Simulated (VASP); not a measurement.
# Cu (Im-3m) in VASP: a series of runs

Cu is run at these levels: PBEsol; tasks: single point, relaxation of cell and atoms.

All numbers are computed with VASP 6.6.1; they aren't measurements. Logs are shortened: lines on timing, memory, paths and dates and some standing lists are left out, and cuts for length are marked.

### 1 The cell of the first run

It takes space group Im-3m (No. 229, cubic). Conventional cell: a = 2.832 Å, b = 2.832 Å, c = 2.832 Å, α = 90.00°, β = 90.00°, γ = 90.00°. Within 3.2 Å of Cu (site symmetry m-3m) lie 14 Cu at 2.45 to 2.83 Å.

This isn't the form of Cu at room conditions, which is fcc.

### 2 Single point, PBEsol

The input, INCAR:

```
ALGO = Normal
EDIFF = 1E-6
ENCUT = 600
GGA = PS
GGA_COMPAT = F
ISIF = 2
ISMEAR = 0
LASPH = T
LCHARG = T
LELF = T
LREAL = F
LVHAR = T
LWAVE = F
NBANDS = 12
NELM = 120
PREC = Accurate
SIGMA = 0.1
```

The input, KPOINTS:

```
k-points
0
Gamma
  20 20 20
```

The input, POSCAR:

```
Cu
1.0
   -1.4157857683      1.4157857683      1.4157857683
    1.4157857683     -1.4157857683      1.4157857683
    1.4157857683      1.4157857683     -1.4157857683
Cu
1
Direct
    0.0000000000      0.0000000000      0.0000000000
```

Potentials or basis: VASP PAW PBE potentials, release 64 (Cu).

Command:

```console
$ cat potpaw_PBE.64/Cu/POTCAR > POTCAR
$ mpirun -np 1 vasp_std > vasp.out
```

OUTCAR:

```text
EDIFF = 1E-6
   ENCUT = 600
   GGA = PS
   ISIF = 2
   ISMEAR = 0
   LASPH = T
   LREAL = F
   NELM = 120
   PREC = Accurate

 ion  position               nearest neighbor table
   1  0.000  0.000  0.000-

  LATTYP: Found a body centered cubic cell.
 ALAT       =     2.8315715366

  Lattice vectors:

 A1 = (  -1.4157857683,   1.4157857683,   1.4157857683)
 A2 = (   1.4157857683,  -1.4157857683,   1.4157857683)
 A3 = (   1.4157857683,   1.4157857683,  -1.4157857683)

Analysis of symmetry for initial positions (statically):
=====================================================================
 Subroutine PRICEL returns:
 Original cell was already a primitive cell.

 Routine SETGRP: Setting up the symmetry group for a
 body centered cubic supercell.

 Subroutine GETGRP returns: Found 48 space group operations
 (whereof 48 operations were pure point group operations)
 out of a pool of 48 trial point group operations.

The static configuration has the point symmetry O_h .

Analysis of symmetry for dynamics (positions and initial velocities):
=====================================================================
 Subroutine PRICEL returns:
 Original cell was already a primitive cell.

 Routine SETGRP: Setting up the symmetry group for a
 body centered cubic supercell.

 Subroutine GETGRP returns: Found 48 space group operations
 (whereof 48 operations were pure point group operations)
 out of a pool of 48 trial point group operations.

The dynamic configuration has the point symmetry O_h .

 Subroutine INISYM returns: Found 48 space group operations
 (whereof 48 operations are pure point group operations),
 and found     1 'primitive' translations

----------------------------------------------------------------------------------------

                                     Primitive cell

  volume of cell :      11.3515

  direct lattice vectors                    reciprocal lattice vectors
    -1.415785768  1.415785768  1.415785768     0.000000000  0.353160776  0.353160776
     1.415785768 -1.415785768  1.415785768     0.353160776  0.000000000  0.353160776
     1.415785768  1.415785768 -1.415785768     0.353160776  0.353160776  0.000000000

  length of vectors
     2.452212883  2.452212883  2.452212883     0.499444759  0.499444759  0.499444759

  position of ions in fractional coordinates (direct lattice)
     0.000000000  0.000000000  0.000000000

  ion indices of the primitive-cell ions
   primitive index   ion index
                 1           1

----------------------------------------------------------------------------------------

 KPOINTS: k-points

Automatic generation of k-mesh.
 Grid dimensions read from file:
 generate k-points for:   20   20   20

 Generating k-lattice:

  Cartesian coordinates                     Fractional coordinates (reciprocal lattice)
     0.000000000  0.017658039  0.017658039     0.050000000  0.000000000  0.000000000
     0.017658039  0.000000000  0.017658039     0.000000000  0.050000000  0.000000000
     0.017658039  0.017658039  0.000000000     0.000000000  0.000000000  0.050000000

  Length of vectors
     0.024972238  0.024972238  0.024972238

  Shift w.r.t. Gamma in fractional coordinates (k-lattice)
     0.000000000  0.000000000  0.000000000

 Subroutine IBZKPT returns following result:
 ===========================================

 Found    256 irreducible k-points:

 Following reciprocal coordinates:
            Coordinates               Weight
  0.000000  0.000000  0.000000      1.000000
  0.050000  0.000000  0.000000     12.000000
  0.100000  0.000000  0.000000     12.000000
  0.150000  0.000000  0.000000     12.000000
  0.200000  0.000000  0.000000     12.000000
  0.250000  0.000000  0.000000     12.000000
[... 16 lines left out ...]
  0.200000  0.100000 -0.000000     48.000000
  0.250000  0.100000 -0.000000     48.000000
 [... further k-points ...]
   k-points           NKPTS =    256   k-points in BZ     NKDIM =    256   number of bands    NBANDS=     12
   number of dos      NEDOS =    301   number of ions     NIONS =      1
   total plane-waves  NPLWV =   8000
   dimension x,y,z NGX =    20 NGY =   20 NGZ =   20
   dimension x,y,z NGXF=    40 NGYF=   40 NGZF=   40
   ions per type =               1
   NGX,Y,Z   is equivalent  to a cutoff of  13.56, 13.56, 13.56 a.u.
   NGXF,Y,Z  is equivalent  to a cutoff of  27.12, 27.12, 27.12 a.u.
 SYSTEM =  unknown system
   PREC   = accura    normal or accurate (medium, high low for compatibility)
   ISTART =      0    job   : 0-new  1-cont  2-samecut
   ICHARG =      2    charge: 1-file 2-atom 10-const
   ISPIN  =      1    spin polarized calculation?
   LNONCOLLINEAR =      F non collinear calculations
   LSORBIT =      F    spin-orbit coupling
   LASPH  =      T    aspherical Exc in radial PAW
   ENCUT  =  600.0 eV  44.10 Ry    6.64 a.u.   4.90  4.90  4.90*2*pi/ulx,y,z
   NELM   =    120;   NELMIN=  2; NELMDL= -5     # of ELM steps
   EDIFF  = 0.1E-05   stopping-criterion for ELM
   LREAL  =      F    real-space projection
   EDIFFG = 0.1E-04   stopping-criterion for IOM
   NSW    =      0    number of steps for IOM
   IBRION =     -1    ionic relax: 0-MD 1-quasi-New 2-CG
   NFREE  =      0    steps in history (QN), initial steepest desc. (CG)
   ISIF   =      2    stress and relaxation
   ISYM   =      2    0-nonsym 1-usesym 2-fastsym
   POTIM  = 0.5000    time-step for ionic-motion
   TEBEG  =    0.0;   TEEND  =   0.0 temperature during run
   PSTRESS=    0.0 pullay stress
   NELECT =      11.0000    total number of electrons
   NUPDOWN=      -1.0000    fix difference up-down
   EMIN   =  10.00;   EMAX   =-10.00  energy-range for DOS
   EFERMI =   0.00;   METHOD = LEGACY
   ISMEAR =     0;   SIGMA  =   0.10  broadening in eV -4-tet -1-fermi 0-gaus
   EFERMI_NEDOS =   21; number of points for ismear=-14 and -15
   IALGO  =     38    algorithm
   IMIX   =      4    mixing-type and parameters
     AMIX     =   0.40;   BMIX     =  1.00
     AMIX_MAG =   1.60;   BMIX_MAG =  1.00
  volume/ion in A,a.u.               =      11.35        76.60
  Fermi-wavevector in a.u.,A,eV,Ry     =   1.620024  3.061402 35.708199  2.624479
  Thomas-Fermi vector in A             =   2.714030
   LORBIT       =      0    0 simple, 1 ext, 2 COOP (PROOUT), +10 PAW based schemes
   GGA     = PS    functional components
   LHFCALC =     F    Hartree Fock is set to
   AEXX    =    0.0000 exact exchange contribution
   IVDW    =     0    specifies the selected vdW correction
   LEPSILON=     F    determine dielectric tensor
   LRPA    =     F    only Hartree local field effects (RPA)
 non-spin polarized calculation
 Gauss-broadening in eV      SIGMA  =   0.10
  energy-cutoff  :      600.00
  volume of cell :       11.35
 maximum number of plane-waves:       394
   NGX =  9   NGY =  9   NGZ =  9

 number of electron      10.9999986 magnetization

 Free energy of the ion-electron system (eV)
  ---------------------------------------------------
  ext. energy  EPLUGINS =         0.00000000
  ---------------------------------------------------
  free energy    TOTEN  =        -4.26820474 eV

  energy without entropy =       -4.26541248  energy(sigma->0) =       -4.26680861

 E-fermi :   7.8986     XC(G=0): -13.1427

 val. band max:        7.8947012531   @ k =  -0.3000   0.4500   0.1000
 cond. band min:       7.9157067329   @ k =   0.2000   0.1500   0.1500
 fundamental gap:      0.0210054798
 Fermi energy:         7.8986161104

 k-point     1 :       0.0000    0.0000    0.0000
  band No.  band energies     occupation
      1      -1.7897      2.00000
      2       4.6630      2.00000
      3       4.6630      2.00000
      4       4.6630      2.00000
      5       5.7466      2.00000
      6       5.7466      2.00000
      7      33.3300      0.00000
      8      33.3300      0.00000
      9      33.3300      0.00000
     10      37.2372      0.00000
     11      37.2372      0.00000
     12      37.2387      0.00000

 k-point     2 :       0.0500    0.0000    0.0000
  band No.  band energies     occupation
      1      -1.6904      2.00000
      2       4.6437      2.00000
      3       4.6622      2.00000
      4       4.7024      2.00000
      5       5.7273      2.00000
      6       5.7481      2.00000
      7      32.2346      0.00000
      8      33.0762      0.00000
      9      33.0880      0.00000
     10      35.8318      0.00000
     11      35.9160      0.00000
     12      36.0679      0.00000

 k-point     3 :       0.1000    0.0000    0.0000
  band No.  band energies     occupation
      1      -1.3953      2.00000
      2       4.5877      2.00000
      3       4.6563      2.00000
      4       4.8180      2.00000
      5       5.6777      2.00000
      6       5.7527      2.00000
      7      29.8525      0.00000
      8      32.1949      0.00000
      9      32.5345      0.00000
     10      34.0705      0.00000
     11      34.9365      0.00000
     12      35.6942      0.00000
[... 286 lines left out ...]
 k-point    23 :       0.2000    0.1000   -0.0000
  band No.  band energies     occupation
      1       0.7664      2.00000
      2       4.2866      2.00000
      3       4.4515      2.00000
      4       5.5277      2.00000
      5       5.6971      2.00000
      6       5.8512      2.00000
      7      21.9881      0.00000
      8      25.3343      0.00000
      9      28.5747      0.00000
     10      32.4200      0.00000
     11      35.7991      0.00000
     12      36.8687      0.00000

 k-point    24 :       0.2500    0.1000   -0.0000
  band No.  band energies     occupation
      1       1.5623      2.00000
      2       4.1712      2.00000
      3       4.4841      2.00000
      4       5.5578      2.00000
      5       5.8473      2.00000
      6       6.0861      2.00000
      7      19.4702      0.00000
      8      24.4564      0.00000
      9      27.5672      0.00000
     10      32.0256      0.00000
     11      35.7092      0.00000
     12      37.5357      0.00000

 [... further k-points ...]

------------------------ aborting loop because EDIFF is reached ----------------------------------------

  FORCE on cell =-STRESS in cart. coord.  units (eV):
  Direction    XX          YY          ZZ          XY          YZ          ZX
  --------------------------------------------------------------------------------------
  -------------------------------------------------------------------------------------
  Total        0.0608910      0.0608910      0.0608910     -0.0000000     -0.0000000     -0.0000000
  in kB        8.5943113      8.5943113      8.5943113     -0.0000000     -0.0000000     -0.0000000
  external PRESSURE =       8.5943113 kB  Pullay stress =       0.0000000 kB

 VOLUME and BASIS-vectors are now :
 -----------------------------------------------------------------------------
  energy-cutoff  :      600.00
  volume of cell :       11.35
      direct lattice vectors                 reciprocal lattice vectors
    -1.415785768  1.415785768  1.415785768     0.000000000  0.353160776  0.353160776
     1.415785768 -1.415785768  1.415785768     0.353160776  0.000000000  0.353160776
     1.415785768  1.415785768 -1.415785768     0.353160776  0.353160776  0.000000000

 POSITION                                       TOTAL-FORCE (eV/Angst)
 -----------------------------------------------------------------------------------
      0.00000      0.00000      0.00000        -0.000000     -0.000000      0.000000
 -----------------------------------------------------------------------------------
    total drift:                                0.000000      0.000000      0.000000

  FREE ENERGIE OF THE ION-ELECTRON SYSTEM (eV)
  ---------------------------------------------------
  free  energy   TOTEN  =        -4.2682047436 eV

  energy  without entropy=       -4.2654124813  energy(sigma->0) =       -4.26680861
```

Run time: 32 s. Hardware: 1 thread of Intel Xeon 8481C, shared host; peak memory 0.16 GiB.

Results:

| Property | Result |
| --- | --- |
| Free energy | -4.2682 eV |
| Pressure | 0.9 GPa |
| Band gap on the k mesh | zero (an odd number of electrons rules out a gap without spin polarisation) |

Levels at points of the mesh, in eV from the Fermi level:
```
           k point  band 1  band 2  band 3  band 4  band 5  band 6  band 7  band 8  band 9  band 10
(0.00, 0.00, 0.00)   -9.69   -3.24   -3.24   -3.24   -2.15   -2.15   25.43   25.43   25.43    29.34
(0.50, 0.00, 0.00)   -5.27   -3.99   -2.20   -2.04   -1.38   -0.73    4.55   17.80   17.99    21.81
(0.50, 0.50, 0.50)   -4.86   -4.86   -1.56   -1.56   -1.56    8.33    8.33    8.33   13.89    13.89
```

Caveat: the PAW data sets were made with another functional, which shifts forces and pressure a little.

### 3 Single point, PBEsol

This run uses another cell than the first one, of 11.80 Å³/atom.

The input, INCAR:

```
ALGO = Normal ; EDIFF = 1E-6
ENCUT = 600 ; GGA = PS
GGA_COMPAT = False ; ISIF = 2
ISMEAR = 0 ; LASPH = True
LCHARG = True ; LELF = True
LREAL = False ; LVHAR = True
LWAVE = False ; NBANDS = 12
NELM = 120 ; PREC = Accurate
SIGMA = 0.1
```

The input, KPOINTS:

```
k-points
0
Gamma
  8 8 8
```

The input, POSCAR:

```
Cu
1.0
   -1.4341921420      1.4341921420      1.4341921420
    1.4341921420     -1.4341921420      1.4341921420
    1.4341921420      1.4341921420     -1.4341921420
Cu
1
Direct
    0.0000000000      0.0000000000      0.0000000000
```

Potentials or basis: VASP PAW PBE potentials, release 64 (Cu).

Command:

```console
$ cat potpaw_PBE.64/Cu/POTCAR > POTCAR
$ mpirun -np 1 vasp_std > vasp.out
```

OUTCAR:

```text
EDIFF = 1E-6
   ENCUT = 600
   GGA = PS
   ISIF = 2
   ISMEAR = 0
   LASPH = True
   LREAL = False
   NELM = 120
   PREC = Accurate

 ion  position               nearest neighbor table
   1  0.000  0.000  0.000-

  LATTYP: Found a body centered cubic cell.
 ALAT       =     2.8683842840

  Lattice vectors:

 A1 = (  -1.4341921420,   1.4341921420,   1.4341921420)
 A2 = (   1.4341921420,  -1.4341921420,   1.4341921420)
[... 538 lines left out ...]
     11      35.0105      0.00000
     12      38.0065      0.00000

 [... further k-points ...]

------------------------ aborting loop because EDIFF is reached ----------------------------------------

  FORCE on cell =-STRESS in cart. coord.  units (eV):
  Direction    XX          YY          ZZ          XY          YZ          ZX
  --------------------------------------------------------------------------------------
  -------------------------------------------------------------------------------------
  Total       -0.3606467     -0.3606467     -0.3606467     -0.0000000      0.0000000     -0.0000000
  in kB      -48.9677883    -48.9677883    -48.9677883     -0.0000000      0.0000000     -0.0000000
  external PRESSURE =     -48.9677883 kB  Pullay stress =       0.0000000 kB

 VOLUME and BASIS-vectors are now :
 -----------------------------------------------------------------------------
  energy-cutoff  :      600.00
  volume of cell :       11.80
      direct lattice vectors                 reciprocal lattice vectors
    -1.434192142  1.434192142  1.434192142     0.000000000  0.348628322  0.348628322
     1.434192142 -1.434192142  1.434192142     0.348628322  0.000000000  0.348628322
     1.434192142  1.434192142 -1.434192142     0.348628322  0.348628322  0.000000000

 POSITION                                       TOTAL-FORCE (eV/Angst)
 -----------------------------------------------------------------------------------
      0.00000      0.00000      0.00000        -0.000000      0.000000     -0.000000
 -----------------------------------------------------------------------------------
    total drift:                                0.000000     -0.000000      0.000000

  FREE ENERGIE OF THE ION-ELECTRON SYSTEM (eV)
  ---------------------------------------------------
  free  energy   TOTEN  =        -4.2287845744 eV

  energy  without entropy=       -4.2220973691  energy(sigma->0) =       -4.22544097
```

Wall time 4.4 s (1 thread of Intel Xeon (Emerald Rapids), shared host); peak memory 0.12 GiB.

Results:

```
Free energy            : -4.2288 eV
Pressure               : -4.9 GPa
Band gap on the k mesh : zero (an odd number of electrons rules out a gap without spin polarisation)
```

Levels at points of the mesh, in eV from the Fermi level:
| k point | band 3 | band 4 | band 5 | band 6 | band 7 | band 8 | band 9 | band 10 |
| --- | --- | --- | --- | --- | --- | --- | --- | --- |
| (0.00, 0.00, 0.00) | -3.18 | -3.18 | -2.16 | -2.16 | 25.00 | 25.00 | 25.00 | 28.35 |
| (0.50, 0.00, 0.00) | -2.20 | -2.05 | -1.43 | -0.68 | 4.27 | 17.42 | 17.44 | 21.27 |
| (0.50, 0.50, 0.50) | -1.59 | -1.59 | -1.59 | 8.10 | 8.10 | 8.10 | 13.53 | 13.53 |

Caveat: the k points lie up to 0.39 Å⁻¹ apart, too coarse for converged energies and pressures of a metal; the PAW data sets were made with another functional, which shifts forces and pressure a little.

### 4 Relaxation of cell and atoms, PBEsol

This run uses another cell than the first one, of 11.80 Å³/atom.

The input, INCAR:

```
SYSTEM = Cu
ALGO     = Normal         ! electronic algorithm
EDIFF    = 1E-7           ! SCF threshold, eV
EDIFFG   = -0.002         ! ionic threshold
ENCUT    = 600            ! plane-wave cutoff, eV
GGA      = PS             ! functional
GGA_COMPAT= .FALSE.      
IBRION   = 2              ! ionic algorithm
ISIF     = 3              ! what is computed and relaxed
ISMEAR   = 0              ! smearing method
LASPH    = .TRUE.         ! aspherical terms in the spheres
LCHARG   = .FALSE.        ! write CHGCAR
LREAL    = .FALSE.        ! projectors in reciprocal space
LWAVE    = .FALSE.        ! write WAVECAR
NELM     = 120            ! most SCF steps
NELMIN   = 4            
NSW      = 100            ! ionic steps
PREC     = Accurate       ! precision mode
SIGMA    = 0.1            ! smearing width, eV
```

The input, KPOINTS:

```
k-points
0
G
  20 20 20
  0 0 0
```

POSCAR is that of step 3.

Command:

```console
$ cat potpaw_PBE.64/Cu/POTCAR > POTCAR
$ mpirun -np 1 vasp_std > vasp.out
```

Wall time 50 s (1 thread of Intel Xeon 8481C, shared host); peak memory 0.16 GiB.

Results (log left out):

```
Free energy                           : -4.2685 eV
Relaxed volume                        : 11.41 Å³/atom
Relaxed cell                          : a = 2.456 Å, b = 2.456 Å, c = 2.456 Å, α = 109.47°, β = 109.47°, γ = 109.47°
Space group after relaxing (to 0.1 Å) : Im-3m (No. 229)
Energy gained by relaxing             : 6.4 meV/atom
Ionic steps                           : 3
Pressure after relaxing               : 0.0 GPa
Band gap on the k mesh                : zero (an odd number of electrons rules out a gap without spin polarisation)
```

Step by step:
```csv
step,energy change (eV),largest force (eV/Å),pressure (GPa),volume (Å³)
1,0.0000,0.0000,-5.00,11.80
2,-0.0041,0.0000,3.38,11.18
3,-0.0064,0.0000,0.01,11.41
```

Final structure:
```cif
data_structure
_symmetry_space_group_name_H-M 'P 1'
_symmetry_Int_Tables_number 1
_cell_length_a 2.4562
_cell_length_b 2.4562
_cell_length_c 2.4562
_cell_angle_alpha 109.471
_cell_angle_beta 109.471
_cell_angle_gamma 109.471
_cell_volume 11.41
loop_
_atom_site_label
_atom_site_type_symbol
_atom_site_fract_x
_atom_site_fract_y
_atom_site_fract_z
_atom_site_occupancy
Cu1 Cu 0.00000 0.00000 0.00000 1
```

Levels at points of the mesh, in eV from the Fermi level:
| k point | band 1 | band 2 | band 3 | band 4 | band 5 | band 6 | band 7 | band 8 | band 9 |
| --- | --- | --- | --- | --- | --- | --- | --- | --- | --- |
| (0.00, 0.00, 0.00) | -9.65 | -3.22 | -3.22 | -3.22 | -2.14 | -2.14 | 25.39 | 25.39 | 25.39 |
| (0.50, 0.00, 0.00) | -5.24 | -3.97 | -2.19 | -2.03 | -1.37 | -0.71 | 4.52 | 17.76 | 17.93 |
| (0.50, 0.50, 0.50) | -4.83 | -4.83 | -1.55 | -1.55 | -1.55 | 8.31 | 8.31 | 8.31 | 13.85 |

Caveat: the PAW data sets were made with another functional, which shifts forces and pressure a little.

### 5 Overview

```csv
task,cell,k mesh,gap on the mesh (eV),pressure (GPa)
single point,"a = 2.452 Å, angles 109.5°, 1 atom",20 × 20 × 20,none,0.9
single point,"a = 2.484 Å, angles 109.5°, 1 atom",8 × 8 × 8,none,-4.9
relaxation of cell and atoms,"relaxed from a = 2.484 Å, angles 109.5°, 1 atom",20 × 20 × 20,none,0.0
```

Alike in all rows: level PBEsol; potentials or basis VASP PAW PBE potentials, release 64 (Cu); no spin polarisation; cutoff (eV) 600; smearing gaussian 0.1 eV.

Caveats: some runs use coarse meshes; the PAW data sets were made with another functional, which shifts forces and pressure a little.

Absolute energies hang on the potentials; compare differences alone.

The gap in the log of VASP goes by the Fermi energy; the results here count the filled bands.